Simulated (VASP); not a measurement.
# AlGa3Sb4 (P1) in VASP: single point with PBEsol

Aim: the single point of AlGa3Sb4 with PBEsol.

Program: VASP 6.6.1. These are calculated values, not measurements. Logs are shortened: lines on timing, memory, paths and dates and some standing lists are left out, and cuts for length are marked.

## 1. The cell of the first run

The typed cell holds 8 atoms: a = 4.329 Å, b = 7.460 Å, c = 7.460 Å, α = 99.85°, β = 90.51°, γ = 106.08°.

## 2. Single point, PBEsol

File INCAR:

```
SYSTEM = AlGa3Sb4
ALGO = Normal
EDIFF = 1E-7
ENCUT = 520
GGA = PS
ISIF = 2
ISMEAR = 0
KPAR = 4
LASPH = .True.
LCHARG = .False.
LREAL = .False.
LWAVE = .False.
NBANDS = 41
NELM = 100
PREC = Accurate
SIGMA = 0.01
```

File KPOINTS:

```
k-points
0
Gamma
  8 6 6
  0 0 0
```

File POSCAR:

```
AlGa3Sb4
1.0
    0.0000000000     -3.0379720181     -3.0846521183
    3.0370294869      6.0754457117     -3.0841461369
    6.0748618875     -3.0379074397      3.0845865476
Al Ga Sb
1 3 4
Direct
    0.7499458023      0.4999107313      0.2503117074
    0.5003117242      0.0005259477      0.5007536178
    0.2503856346      0.5003704900      0.7499881656
   -0.0005645415     -0.0006733590     -0.0009115320
    0.8127843417      0.6250862666      0.9362629054
    0.5611842553      0.1229138078      0.1870866652
    0.3129777716      0.6259929312      0.4389572802
    0.0629750121      0.1258731843      0.6875511904
```

Potentials or basis: VASP PAW PBE potentials, release 64 (Al, Ga_d, Sb).

Started as:

```sh
$ cat potpaw_PBE.64/Al/POTCAR potpaw_PBE.64/Ga_d/POTCAR potpaw_PBE.64/Sb/POTCAR > POTCAR
$ mpirun -np 4 vasp_std > vasp.out
```

OUTCAR:

```text
SYSTEM = AlGa3Sb4
   EDIFF = 1E-7
   ENCUT = 520
   GGA = PS
   ISIF = 2
   ISMEAR = 0
   LASPH = .True.
   LREAL = .False.
   NELM = 100
   PREC = Accurate

 ion  position               nearest neighbor table
   1  0.750  0.500  0.250-   7 2.65   7 2.65   5 2.66   6 2.66
   2  0.500  0.001  0.501-   7 2.64   8 2.64   8 2.64   6 2.64
   3  0.250  0.500  0.750-   7 2.64   5 2.64   5 2.64   8 2.64
   4  0.999  0.999  0.999-   5 2.64   8 2.64   6 2.64   6 2.64
   5  0.813  0.625  0.936-   4 2.64   3 2.64   3 2.64   1 2.66
   6  0.561  0.123  0.187-   2 2.64   4 2.64   4 2.64   1 2.66
   7  0.313  0.626  0.439-   3 2.64   2 2.64   1 2.65   1 2.65
   8  0.063  0.126  0.688-   3 2.64   2 2.64   2 2.64   4 2.64

  LATTYP: Found a triclinic cell.
 ALAT       =     4.3294748727
 B/A-ratio  =     2.2187772333
 C/A-ratio  =     2.6366910163
 COS(alpha) =     0.0001851152
 COS(beta)  =     0.5717854572
 COS(gamma) =     0.6657411179

  Lattice vectors:

 A1 = (   0.0000000000,   3.0379720181,   3.0846521183)
 A2 = (   3.0370294869,   9.1134177298,   0.0005059814)
 A3 = (  -9.1118913744,   3.0384057642,   6.1688638259)

Analysis of symmetry for initial positions (statically):
=====================================================================
 Subroutine PRICEL returns:
 Original cell was already a primitive cell.

 Routine SETGRP: Setting up the symmetry group for a
 triclinic supercell.

 Subroutine GETGRP returns: Found  1 space group operations
 (whereof  1 operations were pure point group operations)
 out of a pool of  2 trial point group operations.

The static configuration has the point symmetry C_1 .

Analysis of symmetry for dynamics (positions and initial velocities):
=====================================================================
 Subroutine PRICEL returns:
 Original cell was already a primitive cell.

 Routine SETGRP: Setting up the symmetry group for a
 triclinic supercell.

 Subroutine GETGRP returns: Found  1 space group operations
 (whereof  1 operations were pure point group operations)
 out of a pool of  2 trial point group operations.

The dynamic configuration has the point symmetry C_1 .

 Subroutine INISYM returns: Found  1 space group operations
 (whereof  1 operations are pure point group operations),
 and found     1 'primitive' translations

----------------------------------------------------------------------------------------

                                     Primitive cell

  volume of cell :     227.6848

  direct lattice vectors                    reciprocal lattice vectors
     0.000000000 -3.037972018 -3.084652118     0.041157278 -0.123432655 -0.202620919
     3.037029487  6.075445712 -3.084146137     0.082314557  0.082301646 -0.081056173
     6.074861888 -3.037907440  3.084586548     0.123460957 -0.041145384  0.040522730

  length of vectors
     4.329474873  7.459661259  7.459725379     0.240800288  0.141842696  0.136299825

  position of ions in fractional coordinates (direct lattice)
     0.749945802  0.499910731  0.250311707
     0.500311724  0.000525948  0.500753618
     0.250385635  0.500370490  0.749988166
     0.999435459  0.999326641  0.999088468
     0.812784342  0.625086267  0.936262905
     0.561184255  0.122913808  0.187086665
     0.312977772  0.625992931  0.438957280
     0.062975012  0.125873184  0.687551190

  ion indices of the primitive-cell ions
   primitive index   ion index
                 1           1
                 2           2
                 3           3
                 4           4
                 5           5
                 6           6
                 7           7
                 8           8

----------------------------------------------------------------------------------------

 KPOINTS: k-points

Automatic generation of k-mesh.
 Grid dimensions read from file:
 generate k-points for:    8    6    6

 Generating k-lattice:

  Cartesian coordinates                     Fractional coordinates (reciprocal lattice)
     0.005144660 -0.015429082 -0.025327615     0.125000000  0.000000000 -0.000000000
     0.013719093  0.013716941 -0.013509362    -0.000000000  0.166666667  0.000000000
     0.020576826 -0.006857564  0.006753788     0.000000000 -0.000000000  0.166666667

  Length of vectors
     0.030100036  0.023640449  0.022716637

  Shift w.r.t. Gamma in fractional coordinates (k-lattice)
     0.000000000  0.000000000  0.000000000

 Subroutine IBZKPT returns following result:
 ===========================================

 Found    148 irreducible k-points:

 Following reciprocal coordinates:
            Coordinates               Weight
  0.000000  0.000000  0.000000      1.000000
  0.125000 -0.000000  0.000000      2.000000
  0.250000 -0.000000  0.000000      2.000000
  0.375000  0.000000  0.000000      2.000000
  0.500000 -0.000000  0.000000      1.000000
  0.000000  0.166667  0.000000      2.000000
[... 16 lines left out ...]
  0.125000  0.500000  0.000000      2.000000
  0.250000  0.500000 -0.000000      2.000000
 [... further k-points ...]
   k-points           NKPTS =    148   k-points in BZ     NKDIM =    148   number of bands    NBANDS=     41
   number of dos      NEDOS =    301   number of ions     NIONS =      8
   total plane-waves  NPLWV = 100352
   dimension x,y,z NGX =    32 NGY =   56 NGZ =   56
   dimension x,y,z NGXF=    64 NGYF=  112 NGZF=  112
   ions per type =               1   3   4
   NGX,Y,Z   is equivalent  to a cutoff of  12.29, 12.48, 12.48 a.u.
   NGXF,Y,Z  is equivalent  to a cutoff of  24.58, 24.96, 24.96 a.u.
 SYSTEM =  AlGa3Sb4
   PREC   = accura    normal or accurate (medium, high low for compatibility)
   ISTART =      0    job   : 0-new  1-cont  2-samecut
   ICHARG =      2    charge: 1-file 2-atom 10-const
   ISPIN  =      1    spin polarized calculation?
   LNONCOLLINEAR =      F non collinear calculations
   LSORBIT =      F    spin-orbit coupling
   LASPH  =      T    aspherical Exc in radial PAW
   ENCUT  =  520.0 eV  38.22 Ry    6.18 a.u.   8.05 13.87 13.87*2*pi/ulx,y,z
   NELM   =    100;   NELMIN=  2; NELMDL= -5     # of ELM steps
   EDIFF  = 0.1E-06   stopping-criterion for ELM
   LREAL  =      F    real-space projection
   EDIFFG = 0.1E-05   stopping-criterion for IOM
   NSW    =      0    number of steps for IOM
   IBRION =     -1    ionic relax: 0-MD 1-quasi-New 2-CG
   NFREE  =      0    steps in history (QN), initial steepest desc. (CG)
   ISIF   =      2    stress and relaxation
   ISYM   =      2    0-nonsym 1-usesym 2-fastsym
   POTIM  = 0.5000    time-step for ionic-motion
   TEBEG  =    0.0;   TEEND  =   0.0 temperature during run
   PSTRESS=    0.0 pullay stress
   NELECT =      62.0000    total number of electrons
   NUPDOWN=      -1.0000    fix difference up-down
   EMIN   =  10.00;   EMAX   =-10.00  energy-range for DOS
   EFERMI =   0.00;   METHOD = LEGACY
   ISMEAR =     0;   SIGMA  =   0.01  broadening in eV -4-tet -1-fermi 0-gaus
   EFERMI_NEDOS =   21; number of points for ismear=-14 and -15
   IALGO  =     38    algorithm
   IMIX   =      4    mixing-type and parameters
     AMIX     =   0.40;   BMIX     =  1.00
     AMIX_MAG =   1.60;   BMIX_MAG =  1.00
  volume/ion in A,a.u.               =      28.46       192.06
  Fermi-wavevector in a.u.,A,eV,Ry     =   1.061111  2.005208 15.319561  1.125956
  Thomas-Fermi vector in A             =   2.196515
   LORBIT       =      0    0 simple, 1 ext, 2 COOP (PROOUT), +10 PAW based schemes
   GGA     = PS    functional components
   LHFCALC =     F    Hartree Fock is set to
   AEXX    =    0.0000 exact exchange contribution
   IVDW    =     0    specifies the selected vdW correction
   LEPSILON=     F    determine dielectric tensor
   LRPA    =     F    only Hartree local field effects (RPA)
 non-spin polarized calculation
 Gauss-broadening in eV      SIGMA  =   0.01
  energy-cutoff  :      520.00
  volume of cell :      227.68
 maximum number of plane-waves:      6152
   NGX = 17   NGY = 27   NGZ = 27

 number of electron      61.9999979 magnetization

 Free energy of the ion-electron system (eV)
  ---------------------------------------------------
  ext. energy  EPLUGINS =         0.00000000
  ---------------------------------------------------
  free energy    TOTEN  =       -33.30003864 eV

  energy without entropy =      -33.30003864  energy(sigma->0) =      -33.30003864

 E-fermi :   4.9161     XC(G=0):  -9.1839

 val. band max:        4.8335676315   @ k =   0.0000   0.0000   0.0000
 cond. band min:       5.0642765500   @ k =   0.0000   0.0000   0.0000
 fundamental gap:      0.2307089185
 Fermi energy:         4.9160738698

 k-point     1 :       0.0000    0.0000    0.0000
  band No.  band energies     occupation
      1     -10.1678      2.00000
      2     -10.1545      2.00000
      3     -10.1486      2.00000
      4     -10.1296      2.00000
      5     -10.1275      2.00000
      6     -10.1242      2.00000
[... 33 lines left out ...]
     40       8.5541      0.00000
     41       8.7756      0.00000

 k-point     2 :       0.1250   -0.0000    0.0000
  band No.  band energies     occupation
      1     -10.1677      2.00000
      2     -10.1544      2.00000
      3     -10.1486      2.00000
      4     -10.1317      2.00000
      5     -10.1263      2.00000
      6     -10.1232      2.00000
[... 33 lines left out ...]
     40       8.3216      0.00000
     41       8.4445      0.00000

 k-point     3 :       0.2500   -0.0000    0.0000
  band No.  band energies     occupation
      1     -10.1680      2.00000
      2     -10.1554      2.00000
      3     -10.1497      2.00000
      4     -10.1359      2.00000
      5     -10.1234      2.00000
      6     -10.1207      2.00000
[... 875 lines left out ...]
      2     -10.1513      2.00000
      3     -10.1492      2.00000
      4     -10.1333      2.00000
      5     -10.1253      2.00000
      6     -10.1241      2.00000
[... 33 lines left out ...]
     40       8.8360      0.00000
     41       8.9698      0.00000

 k-point    24 :       0.2500    0.5000   -0.0000
  band No.  band energies     occupation
      1     -10.1677      2.00000
      2     -10.1558      2.00000
      3     -10.1491      2.00000
      4     -10.1383      2.00000
      5     -10.1218      2.00000
      6     -10.1203      2.00000
[... 33 lines left out ...]
     40       9.0923      0.00000
     41       9.4411      0.00000

 [... further k-points ...]

------------------------ aborting loop because EDIFF is reached ----------------------------------------

  FORCE on cell =-STRESS in cart. coord.  units (eV):
  Direction    XX          YY          ZZ          XY          YZ          ZX
  --------------------------------------------------------------------------------------
  -------------------------------------------------------------------------------------
  Total        1.1478115      1.1772059      0.2121661      0.0022202      0.0087347     -0.0029989
  in kB        8.0769437      8.2837869      1.4929751      0.0156233      0.0614647     -0.0211027
  external PRESSURE =       5.9512352 kB  Pullay stress =       0.0000000 kB

 VOLUME and BASIS-vectors are now :
 -----------------------------------------------------------------------------
  energy-cutoff  :      520.00
  volume of cell :      227.68
      direct lattice vectors                 reciprocal lattice vectors
     0.000000000 -3.037972018 -3.084652118     0.041157278 -0.123432655 -0.202620919
     3.037029487  6.075445712 -3.084146137     0.082314557  0.082301646 -0.081056173
     6.074861888 -3.037907440  3.084586548     0.123460957 -0.041145384  0.040522730

 POSITION                                       TOTAL-FORCE (eV/Angst)
 -----------------------------------------------------------------------------------
      3.03885     -0.00156     -3.08301        -0.001805     -0.000039      0.000037
      3.04361     -3.03798     -0.00029         0.001645     -0.000026     -0.000578
      6.07571      0.00091     -0.00216        -0.000239     -0.001389      0.000711
      9.10431     -0.00004     -3.08321        -0.000808      0.001326     -0.000302
      7.58607     -1.51582     -1.54703        -0.010582      0.010846     -0.011306
      1.50982     -1.52646     -1.53306        -0.010673     -0.010807      0.011272
      4.56776      1.51886     -1.54208         0.022229     -0.000002      0.000037
      4.55906     -1.51530      1.53834         0.000233      0.000090      0.000128
 -----------------------------------------------------------------------------------
    total drift:                                0.000007     -0.000073     -0.000231

  FREE ENERGIE OF THE ION-ELECTRON SYSTEM (eV)
  ---------------------------------------------------
  free  energy   TOTEN  =       -33.3000386369 eV

  energy  without entropy=      -33.3000386369  energy(sigma->0) =      -33.30003864
```

It took 12 min on 4 MPI ranks of Oxide Virtual Turin-like, shared host; peak memory 1.1 GiB.

Results:

```yaml
Free_energy: -33.3000 eV
Pressure: 0.6 GPa
Largest_force: 0.022 eV/Å
Band_gap_on_the_k_mesh: 0.23 eV
```

Forces on the atoms (eV/Å):
```
Al  -0.002  0.000  0.000
Ga   0.002  0.000 -0.001
Ga   0.000 -0.001  0.001
Ga  -0.001  0.001  0.000
Sb  -0.011  0.011 -0.011
Sb  -0.011 -0.011  0.011
Sb   0.022  0.000  0.000
Sb   0.000  0.000  0.000
```

Caveat: semilocal functionals underestimate gaps, and a narrow one can read as zero; the PAW data sets were made with another functional, which shifts forces and pressure a little; spin-orbit coupling is left out, which moves the levels of the heavy elements. A k mesh can miss the band edges.
